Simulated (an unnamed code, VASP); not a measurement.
One calculation of Si2Ge, two programs

POSCAR

```
Si2Ge
1.0
    0.0000000000      3.0512599805      3.0512599805
    3.0512599805      0.0000000000      3.0512599805
    3.0512599805      3.0512599805      0.0000000000
Si Ge
2 1
Direct
    0.2500000000      0.2500000000      0.2500000000
    0.7500000000      0.7500000000      0.7500000000
    0.0000000000      0.0000000000      0.0000000000
```

Contents of INCAR.step1:

```
PREC     = Accurate       # precision mode
ENCUT    = 600            # plane-wave cutoff, eV
ISMEAR   = 0              # smearing method
SIGMA    = 0.1            # smearing width, eV
LREAL    = False          # projectors in reciprocal space
LASPH    = True           # aspherical terms in the spheres
NELM     = 60             # most SCF steps
GGA      = PE             # functional
ALGO     = Normal         # electronic algorithm
EDIFF    = 1E-4           # SCF threshold, eV
LWAVE    = True           # write WAVECAR
LCHARG   = False          # write CHGCAR
```

INCAR.step2

```
PREC     = Accurate       # precision mode
ENCUT    = 600            # plane-wave cutoff, eV
EDIFF    = 1E-7           # SCF threshold, eV
ISMEAR   = 0              # smearing method
SIGMA    = 0.1            # smearing width, eV
LREAL    = False          # projectors in reciprocal space
LASPH    = True           # aspherical terms in the spheres
NELM     = 60             # most SCF steps
ALGO     = Normal         # electronic algorithm
ISIF     = 3              # what is computed and relaxed
LWAVE    = False          # write WAVECAR
LCHARG   = False          # write CHGCAR
METAGGA  = R2SCAN         # meta-GGA
LMIXTAU  = True         
IBRION   = 2              # ionic algorithm
NSW      = 100            # ionic steps
EDIFFG   = -0.01          # ionic threshold
ISTART   = 1
```

File KPOINTS:

```
Automatic mesh
0
Gamma
  14 14 14
```

Input for the unnamed code:

```yaml
crystal:
  lattice:
    - [0.0, 3.0512599805, 3.0512599805]
    - [3.0512599805, 0.0, 3.0512599805]
    - [3.0512599805, 3.0512599805, 0.0]
  atoms:
    - { symbol: Si, position: [0.25, 0.25, 0.25] }
    - { symbol: Si, position: [0.75, 0.75, 0.75] }
    - { symbol: Ge, position: [0.0, 0.0, 0.0] }
basis:
  ecutwfc: 500
kpoints:
  mp_grid: { grid: [14, 14, 14] }
hamiltonian:
  xc: r2scan
scf:
  occupations: { method: gaussian, width: 0.1 }
output:
  forces: true
  stress: true
  eigenvalues: true
relax:
  adjacent_minimum: "off"
  f_tol: 0.01
  max_steps: 80
  cell: { stress_tol: 0.05 }
```

Alike in both runs: task relaxation of cell and atoms; functional r2SCAN; k mesh 14 × 14 × 14; occupations gaussian, width 0.1 eV; no spin polarisation.

|  | VASP | unnamed code |
| --- | --- | --- |
| version | VASP 6.6.1 | unnamed code |
| potentials or method | VASP PAW PBE potentials, release 64 (Si, Ge_d) | scalar-relativistic, plane waves, PAW |
| plane-wave cutoff (eV) | 600 | 500 |
| valence electrons in the cell | 22 | 22 |

The unnamed code gave:

| Item | Value |
| --- | --- |
| gap on the k mesh at the Fermi level, each at its own relaxed structure (eV) | none |
| relaxed volume (Å³/atom) | 18.58 |
| relaxed length of the cell vector where the two differ most in proportion (Å) | 4.287 |

Estimate VASP's values.

gap on the k mesh at the Fermi level, each at its own relaxed structure (eV): none; relaxed volume (Å³/atom): 18.55; relaxed length of the cell vector where the two differ most in proportion (Å): 4.286.

VASP's potentials were made for PBE, not for r2SCAN. A gap of «none» marks a metal or a gap that the smearing closes.

Time and hardware:

|  | unnamed code | VASP |
| --- | --- | --- |
| wall time | 64 s | not given |
| run on | 1 thread | 1 core |
| processor | Intel Xeon Platinum 8259CL (Skylake/Cascade Lake) | AMD EPYC 7R43 (Zen 3) |
| launch command | `dft run input.yaml --threads 1 --pin off --max-ram 2560MiB --backend cpu --events-out ev --progress --plain --runs-dir out` | `mpirun -np 1 vasp_std > vasp.out` |

Each run was timed once on a shared host, so it is rough. The unnamed code's time covers its whole relaxation, of 4 steps. The unnamed code was a development build.
